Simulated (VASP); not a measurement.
# BeZnAs2 (I-42d) in VASP: single point with PBE

Aim: the single point of BeZnAs2 with PBE.

Everything below comes from runs of VASP 6.6.1. Logs are shortened: lines on timing, memory, paths and dates and some standing lists are left out, and cuts for length are marked.

### 1 The cell of the first run

It takes space group I-42d (No. 122, tetragonal). The conventional cell has a = 5.442 Å, b = 5.442 Å, c = 10.701 Å, α = 90.00°, β = 90.00°, γ = 90.00°. As (site symmetry 2) has 2 Be at 2.30 Å and 2 Zn at 2.39 Å within 3.0 Å. Be (site symmetry -4) has 4 As at 2.30 Å within 3.0 Å. Zn (site symmetry -4) has 4 As at 2.39 Å within 3.2 Å.

### 2 Single point, PBE

INCAR reads:

```
SYSTEM = BeZnAs2
  PREC = Accurate
  ENCUT = 600
  EDIFF = 1E-6
  ISMEAR = 0
  SIGMA = 0.0247
  LREAL = .FALSE.
  LASPH = .TRUE.
  NELM = 120
  ALGO = Normal
  ISIF = 2
  LWAVE = .FALSE.
  LCHARG = .TRUE.
  GGA = PE
  LELF = .TRUE.
  LVHAR = .TRUE.
  NBANDS = 34
  GGA_COMPAT = .FALSE.
```

KPOINTS reads:

```
Automatic mesh
0
G
  5 5 5
  0 0 0
```

POSCAR reads:

```
BeZnAs2
1.0
    0.0000000000      5.4417550000      0.0000000000
    5.4417550000      0.0000000000      0.0000000000
    2.7208770000      2.7208770000     -5.3505790000
As Be Zn
4 2 2
Direct
    0.3750000000      0.3890000000      0.7500000000
    0.6110000000      0.1250000000      0.2500000000
    0.8750000000      0.8610000000      0.7500000000
    0.1390000000      0.6250000000      0.2500000000
    0.5000000000      0.5000000000      0.0000000000
    0.2500000000      0.7500000000      0.5000000000
    0.0000000000      0.0000000000      0.0000000000
    0.7500000000      0.2500000000      0.5000000000
```

Potentials or basis: VASP PAW PBE potentials, release 64 (As, Be, Zn).

Started as:

```sh
$ cat potpaw_PBE.64/As/POTCAR potpaw_PBE.64/Be/POTCAR potpaw_PBE.64/Zn/POTCAR > POTCAR
$ mpirun -np 1 vasp_std > vasp.out
```

OUTCAR:

```text
SYSTEM = BeZnAs2
   PREC = Accurate
   ENCUT = 600
   EDIFF = 1E-6
   ISMEAR = 0
   LREAL = .FALSE.
   LASPH = .TRUE.
   NELM = 120
   ISIF = 2
   GGA = PE

 ion  position               nearest neighbor table
   1  0.375  0.389  0.750-   5 2.30   6 2.30   8 2.39   7 2.39
   2  0.611  0.125  0.250-   5 2.30   6 2.30   8 2.39   7 2.39
   3  0.875  0.861  0.750-   6 2.30   5 2.30   7 2.39   8 2.39
   4  0.139  0.625  0.250-   6 2.30   5 2.30   7 2.39   8 2.39
   5  0.500  0.500  0.000-   1 2.30   4 2.30   2 2.30   3 2.30
   6  0.250  0.750  0.500-   4 2.30   1 2.30   3 2.30   2 2.30
   7  0.000  0.000  0.000-   3 2.39   4 2.39   2 2.39   1 2.39
   8  0.750  0.250  0.500-   2 2.39   1 2.39   3 2.39   4 2.39

  LATTYP: Found a body centered tetragonal cell.
 ALAT       =     5.4417550000
 C/A-ratio  =     1.9664902224

  Lattice vectors:

 A1 = (  -2.7208770000,   2.7208780000,   5.3505790000)
 A2 = (   2.7208780000,  -2.7208770000,   5.3505790000)
 A3 = (   2.7208770000,   2.7208770000,  -5.3505790000)

Analysis of symmetry for initial positions (statically):
=====================================================================
 Subroutine PRICEL returns:
 Original cell was already a primitive cell.

 Routine SETGRP: Setting up the symmetry group for a
 body centered tetragonal supercell.

 Subroutine GETGRP returns: Found  8 space group operations
 (whereof  4 operations were pure point group operations)
 out of a pool of 16 trial point group operations.

The static configuration has the point symmetry S_4 .
 The point group associated with its full space group is D_2d.

Analysis of symmetry for dynamics (positions and initial velocities):
=====================================================================
 Subroutine PRICEL returns:
 Original cell was already a primitive cell.

 Routine SETGRP: Setting up the symmetry group for a
 body centered tetragonal supercell.

 Subroutine GETGRP returns: Found  8 space group operations
 (whereof  4 operations were pure point group operations)
 out of a pool of 16 trial point group operations.

The dynamic configuration has the point symmetry S_4 .
 The point group associated with its full space group is D_2d.

 Subroutine INISYM returns: Found  8 space group operations
 (whereof  4 operations are pure point group operations),
 and found     1 'primitive' translations

----------------------------------------------------------------------------------------

                                     Primitive cell

  volume of cell :     158.4451

  direct lattice vectors                    reciprocal lattice vectors
     0.000000000  5.441755000  0.000000000     0.000000000  0.183764245  0.093447813
     5.441755000  0.000000000  0.000000000     0.183764245  0.000000000  0.093447813
     2.720877000  2.720877000 -5.350579000     0.000000000  0.000000000 -0.186895661

  length of vectors
     5.441755000  5.441755000  6.590526453     0.206159627  0.206159627  0.186895661

  position of ions in fractional coordinates (direct lattice)
     0.375000000  0.389000000  0.750000000
     0.611000000  0.125000000  0.250000000
     0.875000000  0.861000000  0.750000000
     0.139000000  0.625000000  0.250000000
     0.500000000  0.500000000  0.000000000
     0.250000000  0.750000000  0.500000000
     0.000000000  0.000000000  0.000000000
     0.750000000  0.250000000  0.500000000

  ion indices of the primitive-cell ions
   primitive index   ion index
                 1           1
                 2           2
                 3           3
                 4           4
                 5           5
                 6           6
                 7           7
                 8           8

----------------------------------------------------------------------------------------

 KPOINTS: Automatic mesh

Automatic generation of k-mesh.
 Grid dimensions read from file:
 generate k-points for:    5    5    5

 Generating k-lattice:

  Cartesian coordinates                     Fractional coordinates (reciprocal lattice)
     0.000000000  0.036752849  0.018689563     0.200000000  0.000000000  0.000000000
     0.036752849  0.000000000  0.018689563     0.000000000  0.200000000  0.000000000
     0.000000000  0.000000000 -0.037379132     0.000000000  0.000000000  0.200000000

  Length of vectors
     0.041231925  0.041231925  0.037379132

  Shift w.r.t. Gamma in fractional coordinates (k-lattice)
     0.000000000  0.000000000  0.000000000

 Subroutine IBZKPT returns following result:
 ===========================================

 Found     18 irreducible k-points:

 Following reciprocal coordinates:
            Coordinates               Weight
  0.000000  0.000000  0.000000      1.000000
  0.200000  0.000000 -0.000000      8.000000
  0.400000  0.000000  0.000000      8.000000
  0.200000  0.200000 -0.000000      8.000000
  0.400000  0.200000  0.000000     16.000000
 -0.400000  0.200000  0.000000     16.000000
[... 10 lines left out ...]
  0.000000  0.000000  0.400000      2.000000
 -0.200000  0.000000  0.400000      4.000000
   k-points           NKPTS =     18   k-points in BZ     NKDIM =     18   number of bands    NBANDS=     34
   number of dos      NEDOS =    301   number of ions     NIONS =      8
   total plane-waves  NPLWV = 124416
   dimension x,y,z NGX =    48 NGY =   48 NGZ =   54
   dimension x,y,z NGXF=    96 NGYF=   96 NGZF=  108
   ions per type =               4   2   2
   NGX,Y,Z   is equivalent  to a cutoff of  14.66, 14.66, 13.62 a.u.
   NGXF,Y,Z  is equivalent  to a cutoff of  29.33, 29.33, 27.24 a.u.
 SYSTEM =  BeZnAs2
   PREC   = accura    normal or accurate (medium, high low for compatibility)
   ISTART =      0    job   : 0-new  1-cont  2-samecut
   ICHARG =      2    charge: 1-file 2-atom 10-const
   ISPIN  =      1    spin polarized calculation?
   LNONCOLLINEAR =      F non collinear calculations
   LSORBIT =      F    spin-orbit coupling
   LASPH  =      T    aspherical Exc in radial PAW
   ENCUT  =  600.0 eV  44.10 Ry    6.64 a.u.  10.87 10.87 13.16*2*pi/ulx,y,z
   NELM   =    120;   NELMIN=  2; NELMDL= -5     # of ELM steps
   EDIFF  = 0.1E-05   stopping-criterion for ELM
   LREAL  =      F    real-space projection
   EDIFFG = 0.1E-04   stopping-criterion for IOM
   NSW    =      0    number of steps for IOM
   IBRION =     -1    ionic relax: 0-MD 1-quasi-New 2-CG
   NFREE  =      0    steps in history (QN), initial steepest desc. (CG)
   ISIF   =      2    stress and relaxation
   ISYM   =      2    0-nonsym 1-usesym 2-fastsym
   POTIM  = 0.5000    time-step for ionic-motion
   TEBEG  =    0.0;   TEEND  =   0.0 temperature during run
   PSTRESS=    0.0 pullay stress
   NELECT =      48.0000    total number of electrons
   NUPDOWN=      -1.0000    fix difference up-down
   EMIN   =  10.00;   EMAX   =-10.00  energy-range for DOS
   EFERMI =   0.00;   METHOD = LEGACY
   ISMEAR =     0;   SIGMA  =   0.02  broadening in eV -4-tet -1-fermi 0-gaus
   EFERMI_NEDOS =   21; number of points for ismear=-14 and -15
   IALGO  =     38    algorithm
   IMIX   =      4    mixing-type and parameters
     AMIX     =   0.40;   BMIX     =  1.00
     AMIX_MAG =   1.60;   BMIX_MAG =  1.00
  volume/ion in A,a.u.               =      19.81       133.66
  Fermi-wavevector in a.u.,A,eV,Ry     =   1.099501  2.077756 16.448119  1.208903
  Thomas-Fermi vector in A             =   2.235897
   LORBIT       =      0    0 simple, 1 ext, 2 COOP (PROOUT), +10 PAW based schemes
   GGA     = PE    functional components
   LHFCALC =     F    Hartree Fock is set to
   AEXX    =    0.0000 exact exchange contribution
   IVDW    =     0    specifies the selected vdW correction
   LEPSILON=     F    determine dielectric tensor
   LRPA    =     F    only Hartree local field effects (RPA)
 non-spin polarized calculation
 Gauss-broadening in eV      SIGMA  =   0.02
  energy-cutoff  :      600.00
  volume of cell :      158.45
 maximum number of plane-waves:      5306
 NGX is ok and might be reduce to    48

 number of electron      47.9999989 magnetization

 Free energy of the ion-electron system (eV)
  ---------------------------------------------------
  ext. energy  EPLUGINS =         0.00000000
  ---------------------------------------------------
  free energy    TOTEN  =       -27.41771996 eV

  energy without entropy =      -27.41493227  energy(sigma->0) =      -27.41632611

 E-fermi :   2.3194     XC(G=0):  -9.4699

 val. band max:        2.2643724825   @ k =   0.4000   0.4000   0.2000
 cond. band min:       2.3321499519   @ k =   0.4000   0.2000   0.0000
 fundamental gap:      0.0677774694
 Fermi energy:         2.3194250282

 k-point     1 :       0.0000    0.0000    0.0000
  band No.  band energies     occupation
      1      -9.3814      2.00000
      2      -7.4608      2.00000
      3      -7.4608      2.00000
      4      -7.4446      2.00000
      5      -4.6055      2.00000
      6      -4.5445      2.00000
[... 26 lines left out ...]
     33       8.9480      0.00000
     34       8.9480      0.00000

 k-point     2 :       0.2000    0.0000   -0.0000
  band No.  band energies     occupation
      1      -9.2110      2.00000
      2      -7.6160      2.00000
      3      -7.5366      2.00000
      4      -7.4987      2.00000
      5      -4.6051      2.00000
      6      -4.5607      2.00000
[... 26 lines left out ...]
     33       8.4641      0.00000
     34       8.7390      0.00000

 k-point     3 :       0.4000    0.0000    0.0000
  band No.  band energies     occupation
      1      -8.7397      2.00000
      2      -8.1133      2.00000
      3      -7.6242      2.00000
      4      -7.5882      2.00000
      5      -4.5967      2.00000
      6      -4.5755      2.00000
[... 26 lines left out ...]
     33       9.0608      0.00000
     34       9.1661      0.00000

 k-point     4 :       0.2000    0.2000   -0.0000
  band No.  band energies     occupation
      1      -8.9852      2.00000
      2      -7.6740      2.00000
      3      -7.6665      2.00000
      4      -7.6494      2.00000
      5      -4.6011      2.00000
      6      -4.5537      2.00000
[... 26 lines left out ...]
     33       8.5250      0.00000
     34       9.5037      0.00000

 k-point     5 :       0.4000    0.2000    0.0000
  band No.  band energies     occupation
      1      -8.5064      2.00000
      2      -8.1416      2.00000
      3      -7.7833      2.00000
      4      -7.6507      2.00000
      5      -4.5896      2.00000
      6      -4.5561      2.00000
[... 399 lines left out ...]
 k-point    16 :      -0.2000   -0.2000    0.2000
  band No.  band energies     occupation
      1      -8.6251      2.00000
      2      -8.1224      2.00000
      3      -7.6919      2.00000
      4      -7.6918      2.00000
      5      -4.5773      2.00000
      6      -4.5434      2.00000
[... 26 lines left out ...]
     33       8.4673      0.00000
     34       8.9256      0.00000

 k-point    17 :       0.0000    0.0000    0.4000
  band No.  band energies     occupation
      1      -8.8425      2.00000
      2      -8.2653      2.00000
      3      -7.4794      2.00000
      4      -7.4794      2.00000
      5      -4.5862      2.00000
      6      -4.5729      2.00000
[... 26 lines left out ...]
     33       7.5260      0.00000
     34       8.4516      0.00000

 k-point    18 :      -0.2000    0.0000    0.4000
  band No.  band energies     occupation
      1      -8.4699      2.00000
      2      -8.4695      2.00000
      3      -7.7318      2.00000
      4      -7.4725      2.00000
      5      -4.5710      2.00000
      6      -4.5584      2.00000
[... 26 lines left out ...]
     33       8.4555      0.00000
     34       8.4637      0.00000

------------------------ aborting loop because EDIFF is reached ----------------------------------------

  FORCE on cell =-STRESS in cart. coord.  units (eV):
  Direction    XX          YY          ZZ          XY          YZ          ZX
  --------------------------------------------------------------------------------------
  -------------------------------------------------------------------------------------
  Total        0.7935661      0.7935661      1.5580963      0.0000000      0.0000001      0.0000001
  in kB        8.0244434      8.0244434     15.7552805      0.0000000      0.0000015      0.0000015
  external PRESSURE =      10.6013891 kB  Pullay stress =       0.0000000 kB

 VOLUME and BASIS-vectors are now :
 -----------------------------------------------------------------------------
  energy-cutoff  :      600.00
  volume of cell :      158.45
      direct lattice vectors                 reciprocal lattice vectors
     0.000000000  5.441755000  0.000000000     0.000000000  0.183764245  0.093447813
     5.441755000  0.000000000  0.000000000     0.183764245  0.000000000  0.093447813
     2.720877000  2.720877000 -5.350579000     0.000000000  0.000000000 -0.186895661

 POSITION                                       TOTAL-FORCE (eV/Angst)
 -----------------------------------------------------------------------------------
      4.15750      4.08132     -4.01293         1.064898     -0.000000      0.000000
      1.36044      4.00513     -1.33764         0.000000     -1.064898      0.000000
      6.72601      6.80219     -4.01293        -1.064898     -0.000000      0.000000
      4.08132      1.43662     -1.33764         0.000000      1.064898      0.000000
      2.72088      2.72088      0.00000         0.000000      0.000000      0.000000
      5.44175      2.72088     -2.67529         0.000000      0.000000      0.000000
      0.00000      0.00000      0.00000        -0.000000      0.000000      0.000000
      2.72088      5.44175     -2.67529        -0.000000     -0.000000      0.000000
 -----------------------------------------------------------------------------------
    total drift:                                0.000018      0.000018      0.000000

  FREE ENERGIE OF THE ION-ELECTRON SYSTEM (eV)
  ---------------------------------------------------
  free  energy   TOTEN  =       -27.4177199605 eV

  energy  without entropy=      -27.4149322687  energy(sigma->0) =      -27.41632611
```

Run time: 1.8 min. Hardware: 1 thread of AMD EPYC 7R43 (Zen 3), shared host; peak memory 0.37 GiB.

What came out:

* Free energy: -27.4177 eV
* Pressure: 1.1 GPa
* Largest force: 1.065 eV/Å
* Band gap on the k mesh: zero (bands 24 and 25 overlap by 1.75 eV)

Forces on the atoms (eV/Å):
```
As   1.065  0.000  0.000
As   0.000 -1.065  0.000
As  -1.065  0.000  0.000
As   0.000  1.065  0.000
Be   0.000  0.000  0.000
Be   0.000  0.000  0.000
Zn   0.000  0.000  0.000
Zn   0.000  0.000  0.000
```

Stress tensor (GPa, compression positive):
```
0.80 0.00 0.00
0.00 0.80 0.00
0.00 0.00 1.58
```

Levels at points of the mesh, in eV from the Fermi level:
| k point | band 22 | band 23 | band 24 | band 25 | band 26 | band 27 |
| --- | --- | --- | --- | --- | --- | --- |
| (0.00, 0.00, 0.00) | -1.43 | -1.43 | 1.51 | 1.51 | 1.58 | 3.02 |

Caveat: forces of over 1 eV/Å act on the atoms, so gaps and moduli don't describe the material at rest.

The gap in the log of VASP goes by the Fermi energy; the results here count the filled bands.